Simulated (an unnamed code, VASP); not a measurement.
## Hf8O17: VASP beside the unnamed code

```xyz
25
Lattice="0.0000 5.0697 5.1017 5.2943 0.0000 5.1017 5.2943 5.0697 0.0000" Properties=species:S:1:pos:R:3 pbc="T T T"
Hf    0.1737    1.4891    1.3119
Hf    5.3510    6.3516    6.4039
Hf    7.7680    6.5126    4.0233
Hf    7.8029    6.4461    9.0404
Hf    2.8871    3.8263    1.4134
Hf    2.8386    3.5147    6.5982
Hf    5.1390    3.7164    3.7745
Hf   10.4779    8.8682    9.0615
O     2.0064    0.3635    1.9754
O     7.2883    5.6297    6.5938
O     5.8756    5.5188    4.2900
O     5.9570    5.6053    9.4995
O     3.9574    2.2122    2.6096
O     9.2528    7.2755    7.7170
O     4.0306    2.4719    5.1684
O     4.0881    7.5037    5.1299
O     6.6852    2.8295    5.2323
O     6.7153    7.9244    5.2116
O     1.3084    2.6894    2.6680
O     6.6066    7.7808    7.7761
O     4.8292    4.6263    1.6168
O     4.7826    4.5247    7.0814
O     8.6137    4.6996    4.3440
O     3.2588    4.5806    3.6104
O     2.8903    5.4982    5.8938
```

Alike in both runs: functional PBE; k mesh 1 × 1 × 1; occupations fermi-dirac, width 0.01 eV; no spin polarisation.

The unnamed code relaxed the structure, and its values are those at the end. VASP's run is a single point on that final structure, the one shown.

|  | VASP | unnamed code |
| --- | --- | --- |
| version | VASP 6.6.1 | unnamed code |
| potentials or method | VASP PAW PBE potentials, release 64 (Hf_pv, O) | plane-wave PAW DFT |
| plane-wave cutoff (eV) | 520 | 420 |
| valence electrons in the cell | 182 | 310 |

|  | VASP | unnamed code | unnamed code less VASP |
| --- | --- | --- | --- |
| rms of the force components (eV/Å) | 0.053 | 0.005 | -0.0474 |

VASP's potentials hold 182 valence electrons a cell and the unnamed code's 310, so a difference there can come from the potentials and not from the codes.

The k mesh is coarse, so the values compare programs but aren't converged. Spin-orbit coupling is off throughout.

Run times:

- unnamed code: 7.6 s of wall time on 8 threads of an Intel Xeon 6975P-C (Granite Rapids), started by `dft run input.yaml --threads 8 --pin off --max-ram 18841MiB --backend cpu --events-out ev --progress --plain --runs-dir out`.

Each time is that of a single run on a host shared with other jobs, which can slow it. The unnamed code's time covers its whole relaxation, of 13 steps. The unnamed code was a development build.
